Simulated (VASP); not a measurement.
Input of a VASP 6.6.1 run:

The input INCAR:

```
PREC = Accurate
ENCUT = 400
EDIFF = 1E-6
ISMEAR = -1
SIGMA = 0.01
LREAL = False
LASPH = True
NELM = 120
ALGO = Normal
ISIF = 2
LWAVE = False
LCHARG = False
GGA = CA
NBANDS = 128
GGA_COMPAT = False
```

The input KPOINTS:

```
Automatic mesh
0
Gamma
  1 1 1
  0.25 0.25 0.25
```

The input POSCAR:

```
In12Se11
1.0
   -3.9736966564      6.8826445028      0.0000000000
  -11.9210899693      0.0000000000      0.0000000000
   -1.9868483282      1.1471074171      8.1298164551
In Se
12 11
Direct
    0.4142957045      0.3077546852      0.3506003684
    0.4859541257      0.3366434946      0.0038577002
    0.4302335785      0.6391981687      0.3314161517
    0.5106833164      0.6582121224     -0.0090280805
    0.4344490765      0.9670203393      0.3399724081
    0.5275491452      0.9819166657     -0.0001128741
    0.9438994672      0.3019450913      0.3346423557
    1.0392751017      0.3467503425     -0.0107241731
    0.9283192911      0.6337148915      0.3366439736
    1.0322671788      0.6205557342     -0.0031505301
    0.9293449443      0.9748936799      0.3356914612
    1.0095912829      1.0014568021     -0.0062116873
    0.2185541854      0.1239012209      0.8428119451
    0.0726297661      0.0640590605      0.4987303240
    0.0612365600      0.3993161163      0.5177538616
    0.1907184717      0.7791986148      0.8513421126
    0.0686906186      0.7313315556      0.4908458303
    0.6941557360      0.1283159518      0.8413821904
    0.5707827445      0.0640270928      0.4990652774
    0.7116809392      0.4445115391      0.8394911926
    0.5766716710      0.3981659638      0.4887778233
    0.7220180820      0.7749869588      0.8370899490
    0.5679000598      0.7282516176      0.5001075537
```

Potentials or basis: VASP PAW LDA potentials, release 64 (In_d, Se).

Launch:

```bash
$ cat potpaw_LDA.64/In_d/POTCAR potpaw_LDA.64/Se/POTCAR > POTCAR
$ mpirun -np 1 vasp_std > vasp.out
```

**Question.** Predict the pressure.

**Answer.** -2.3 GPa.

**Question.** What does it give for the largest force?

**Answer.** 0.131 eV/Å.

Forces in eV/Å, atoms in the order of the input:
```
In  -0.004  0.003  0.058
In  -0.003  0.080  0.006
In   0.009  0.010  0.046
In  -0.008 -0.009 -0.019
In   0.014  0.007  0.037
In  -0.024 -0.031 -0.032
In   0.011  0.002  0.029
In   0.034 -0.043  0.030
In   0.009  0.014  0.048
In  -0.068 -0.055  0.016
In   0.000  0.013  0.038
In   0.000 -0.015 -0.013
Se   0.015  0.024  0.086
Se   0.000 -0.001 -0.111
Se   0.007  0.007 -0.131
Se   0.008  0.030  0.082
Se  -0.004 -0.008 -0.113
Se   0.008  0.011  0.102
Se  -0.012 -0.010 -0.110
Se  -0.006 -0.017  0.077
Se   0.003 -0.005 -0.117
Se   0.017  0.000  0.105
Se  -0.005 -0.005 -0.117
```

Caveat: the k points lie up to 0.83 Å⁻¹ apart, too coarse for converged energies, forces and pressures.

Time and hardware: the LDA single point behind this (23 atoms in its input) took 3.1 min of wall time on one MPI rank of Intel Xeon 8481C. The host was shared, so the time is rough.
